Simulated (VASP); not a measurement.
Wanted: the native input for a VASP 6.6.1 run.

| Quantity | Value |
| --- | --- |
| Task | single point |
| Functional | r2SCAN |
| Potentials or basis | VASP PAW PBE potentials, release 64 (Zr_sv, N) |
| Cutoff | 520 eV |
| k mesh | 2 × 2 × 4 |
| Occupations | gaussian, width 0.1 eV |
| Spin | no spin polarisation |
| Dipole correction | no |
| Further INCAR settings | ALGO = Normal; EDIFF = 1e-07; NBANDS = 38 |

Zr2N:

```
Zr N
1.0
     5.41169    0.06418   -0.01060
     0.06418    5.36851    0.01709
    -0.00648    0.01045    3.33232
Zr N
4 2
Direct
  0.30532 0.29893 0.00789
  0.71034 0.68743 0.99757
  0.80291 0.21492 0.51133
  0.20677 0.79505 0.48916
  0.00117 0.00493 0.99965
  0.50060 0.51026 0.50577
```

These files were run (other wordings do the same):

POSCAR

```
Zr2N
1.0
    5.4116920015      0.0641810053     -0.0105989888
    0.0641810053      5.3685145407      0.0170933839
   -0.0064768525      0.0104454613      3.3323188630
Zr N
4 2
Direct
    0.3053222183      0.2989288023      0.0078890123
    0.7103364472      0.6874281378     -0.0024307968
    0.8029136314      0.2149180654      0.5113314201
    0.2067698786      0.7950469328      0.4891571630
    0.0011679288      0.0049348488     -0.0003489199
    0.5006021249      0.5102645533      0.5057727432
```

INCAR.step1

```
SYSTEM = Zr2N
PREC     = Accurate       ! precision mode
ENCUT    = 520            ! plane-wave cutoff, eV
ISMEAR   = 0              ! smearing method
SIGMA    = 0.1            ! smearing width, eV
LREAL    = .FALSE.        ! projectors in reciprocal space
LASPH    = .TRUE.         ! aspherical terms in the spheres
NELM     = 100            ! most SCF steps
NBANDS   = 38             ! bands
GGA      = PE             ! functional
ALGO     = Normal         ! electronic algorithm
EDIFF    = 1E-4           ! SCF threshold, eV
LWAVE    = .TRUE.         ! write WAVECAR
LCHARG   = .FALSE.        ! write CHGCAR
```

INCAR.step2

```
SYSTEM = Zr2N
PREC     = Accurate       ! precision mode
ENCUT    = 520            ! plane-wave cutoff, eV
EDIFF    = 1E-7           ! SCF threshold, eV
ISMEAR   = 0              ! smearing method
SIGMA    = 0.1            ! smearing width, eV
LREAL    = .FALSE.        ! projectors in reciprocal space
LASPH    = .TRUE.         ! aspherical terms in the spheres
NELM     = 100            ! most SCF steps
ALGO     = Normal         ! electronic algorithm
ISIF     = 2              ! what is computed and relaxed
LWAVE    = .FALSE.        ! write WAVECAR
LCHARG   = .FALSE.        ! write CHGCAR
METAGGA  = R2SCAN         ! meta-GGA
LMIXTAU  = .TRUE.       
NBANDS   = 38             ! bands
ISTART   = 1
```

KPOINTS

```
Automatic mesh
0
G
  2 2 4
  0 0 0
```

Potentials or basis: VASP PAW PBE potentials, release 64 (Zr_sv, N).

Launch:

```console
$ cat potpaw_PBE.64/Zr_sv/POTCAR potpaw_PBE.64/N/POTCAR > POTCAR
$ cp INCAR.step1 INCAR
$ mpirun -np 1 vasp_std > vasp.out
$ cp INCAR.step2 INCAR
$ mpirun -np 1 vasp_std > vasp.out
```

Results of the run:

```json
{
 "Pressure": "0.4 GPa",
 "Largest force": "1.720 eV/Å",
 "Band gap on the k mesh": "zero (bands 29 and 30 overlap by 2.35 eV)"
}
```

Caveat: the k points lie up to 0.59 Å⁻¹ apart, too coarse for converged energies and pressures of a metal; the PAW data sets were made with another functional, which shifts forces and pressure a little.

Wall time 5 min on 1 thread of Intel Xeon 8259CL (shared host), peak memory 0.22 GiB.
